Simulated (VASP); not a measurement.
Input of a VASP 6.6.1 run:

Contents of INCAR:

```
SYSTEM = CdFe2
PREC = Accurate ; ENCUT = 600
EDIFF = 1E-6 ; ISMEAR = -1
SIGMA = 0.15 ; LREAL = .FALSE.
LASPH = .TRUE. ; NELM = 200
ALGO = Normal ; ISIF = 2
LWAVE = .FALSE. ; LCHARG = .FALSE.
ISPIN = 2 ; MAGMOM = 0 4 -4
LORBIT = 11 ; LMAXMIX = 4
GGA = PE ; NBANDS = 25
GGA_COMPAT = .FALSE.
```

File KPOINTS:

```
Automatic mesh
0
G
  3 3 1
  0 0 0
```

File POSCAR:

```
CdFe2
1.0
    3.6994560000     -0.0366160000     -0.0182280000
   -1.8814380000      3.0037690000     -0.0834550000
   -0.0297660000     -0.1745490000      5.9370660000
Cd Fe
1 2
Direct
    0.1031910000      0.3873590000      0.7319860000
    0.4084900000      1.0746610000      0.9752780000
    0.7815570000      0.7969580000      1.5421490000
```

Potentials or basis: VASP PAW PBE potentials, release 64 (Cd, Fe).

Launch:

```sh
$ cat potpaw_PBE.64/Cd/POTCAR potpaw_PBE.64/Fe/POTCAR > POTCAR
$ mpirun -np 1 vasp_std > vasp.out
```

(1) What does it give for the site moments?

(2) Estimate the pressure.

(3) What does it give for the net moment?

(4) Estimate the largest force.

Answers

(1) Cd -0.02; Fe +2.90, -2.69 μB.

(2) 17.9 GPa.

(3) 0.20 μB per cell.

(4) 8.991 eV/Å.

Caveat: the k points lie up to 1.06 Å⁻¹ apart, too coarse for converged energies, forces and pressures; forces of over 1 eV/Å act on the atoms, so gaps and moduli don't describe the material at rest.

The PBE single point behind this (3 atoms in its input) took 41 s of wall time on one MPI rank of Intel Xeon 8481C. The host was shared, so the time is rough.
